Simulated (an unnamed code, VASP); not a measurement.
## Si in VASP and in the unnamed code

```xyz
2
Lattice="3.8750 0.0000 0.0000 -1.9375 3.3558 0.0000 0.0000 0.0000 28.0000" Properties=species:S:1:pos:R:3 pbc="T T T"
Si    0.0000    2.2372   14.2855
Si    1.9375    1.1186   13.7145
```

Alike in both runs: task single point; functional PBE; k mesh 15 × 15 × 1; occupations gaussian, width 0.1 eV; no spin polarisation.

```csv
,VASP,unnamed code
version,VASP 6.6.1,unnamed code
potentials or method,"VASP PAW PBE potentials, release 64 (Si)","scalar-relativistic, plane waves, PAW"
plane-wave cutoff (eV),520,420
valence electrons in the cell,8,8
```

VASP gave:

```
gap on the k mesh at the Fermi level (eV) : none
rms of the force components (eV/Å)        : 0.176
```

Task: What did the unnamed code give for the same quantities?

Result: gap on the k mesh at the Fermi level (eV): none; rms of the force components (eV/Å): 0.173.

Atom by atom the forces differ by 0.004 eV/Å (rms over components). A gap of «none» marks a metal or a gap that the smearing closes. With one functional, cell and mesh, what is left measures potentials, basis and numerics.

Run times:

|  | VASP | unnamed code |
| --- | --- | --- |
| wall time | not given | 5.9 s |
| run on | 1 core | 1 thread |
| processor | AMD EPYC 9R45 (Zen 5) | Arm Neoverse V1 |
| launch command | `mpirun -np 1 vasp_std > vasp.out` | `dft run input.yaml --threads 1 --pin off --max-ram 3072MiB --backend cpu --events-out ev --progress --plain --runs-dir out` |

Each run was timed once on a host shared with other jobs, which can slow it. A time includes anything else that the run computed. The unnamed code was a development build.
